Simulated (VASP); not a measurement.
The system is YSb.

```xyz
2
Lattice="0.0000 3.4766 3.4766 3.4766 0.0000 3.4766 3.4766 3.4766 0.0000" Properties=species:S:1:pos:R:3 pbc="T T T"
Y     0.0000    0.0000    0.0000
Sb    1.7383    1.7383    1.7383
```

| Property | Result |
| --- | --- |
| Program | VASP 6.6.1 |
| Task | relaxation of cell and atoms |
| Functional | LDA |
| Potentials or basis | VASP PAW LDA potentials, release 64 (Y_sv, Sb) |
| Cutoff | 500 eV |
| k mesh | 6 × 6 × 6 |
| Occupations | fermi-dirac, width 0.02 eV |
| Spin | no spin polarisation |

At the start: pressure -2.5 GPa; volume 42.02 Å³/atom.

Where does the relaxation end?

Over 3 steps the energy falls by 22.7 meV/atom and the volume is 39.28 Å³/atom (-6.5 %); space group F-43m (No. 216, to 0.1 Å) before and after.

Step by step:
```tsv
step	energy change (eV)	largest force (eV/Å)	pressure (GPa)	volume (Å³)
1	0.0000	0.0000	-2.51	84.04
2	-0.0362	0.0000	1.32	76.28
3	-0.0454	0.0000	0.00	78.56
```

Final structure:
```
Y Sb
1.0
     0.00000    3.39928    3.39928
     3.39928    0.00000    3.39928
     3.39928    3.39928    0.00000
Y Sb
1 1
Direct
  0.00000 0.00000 0.00000
  0.25000 0.25000 0.25000
```

Caveat: the structure was generated, so it needn't be the stable form of YSb.

Time and hardware: the LDA cell relaxation behind this (2 atoms in its input) needed 37 s on one MPI rank of Intel Xeon 8481C. Command: `mpirun -np 1 vasp_std > vasp.out`. The host was shared with other jobs, which can slow a run.
